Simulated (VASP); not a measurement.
Input of a VASP 6.6.1 run:

Contents of INCAR:

```
SYSTEM = AlP
PREC     = Accurate       ! precision mode
ENCUT    = 500            ! plane-wave cutoff, eV
EDIFF    = 1E-7           ! SCF threshold, eV
ISMEAR   = -1             ! smearing method
SIGMA    = 0.1            ! smearing width, eV
LREAL    = .False.        ! projectors in reciprocal space
LASPH    = .True.         ! aspherical terms in the spheres
NELM     = 120            ! most SCF steps
ALGO     = Normal         ! electronic algorithm
ISIF     = 3              ! what is computed and relaxed
LWAVE    = .False.        ! write WAVECAR
LCHARG   = .False.        ! write CHGCAR
IBRION   = 2              ! ionic algorithm
NSW      = 100            ! ionic steps
EDIFFG   = -0.002         ! ionic threshold
GGA_COMPAT= .False.      
NELMIN   = 4
```

File KPOINTS:

```
Automatic mesh
0
Gamma
  12 12 12
  0 0 0
```

POSCAR

```
AlP
1.0
    0.0000000000      2.7255000000      2.7255000000
    2.7255000000      0.0000000000      2.7255000000
    2.7255000000      2.7255000000      0.0000000000
Al P
1 1
Direct
    0.0000000000      0.0000000000      0.0000000000
    0.7500000000      0.7500000000      0.7500000000
```

Potentials or basis: VASP PAW LDA potentials, release 64 (Al, P).

The run is started by

```console
$ cat potpaw_LDA.64/Al/POTCAR potpaw_LDA.64/P/POTCAR > POTCAR
$ mpirun -np 1 vasp_std > vasp.out
```

Task: What does it give for the relaxed cell?

Result: a = 3.843 Å, b = 3.843 Å, c = 3.843 Å, α = 60.00°, β = 60.00°, γ = 60.00°.

Task: Estimate the relaxed volume.

Result: 20.07 Å³/atom.

Final structure:
```
Al P
1.0
     0.00000    2.71743    2.71743
     2.71743    0.00000    2.71743
     2.71743    2.71743    0.00000
Al P
1 1
Direct
  0.00000 0.00000 0.00000
  0.75000 0.75000 0.75000
```

LDA usually gives volumes a few per cent too small. Zero-point motion and thermal expansion aren't in these numbers.

The LDA cell relaxation behind this (2 atoms in its input) took 33 s on one MPI rank of Intel Xeon 8259CL. The host was shared with other jobs, which can slow a run.
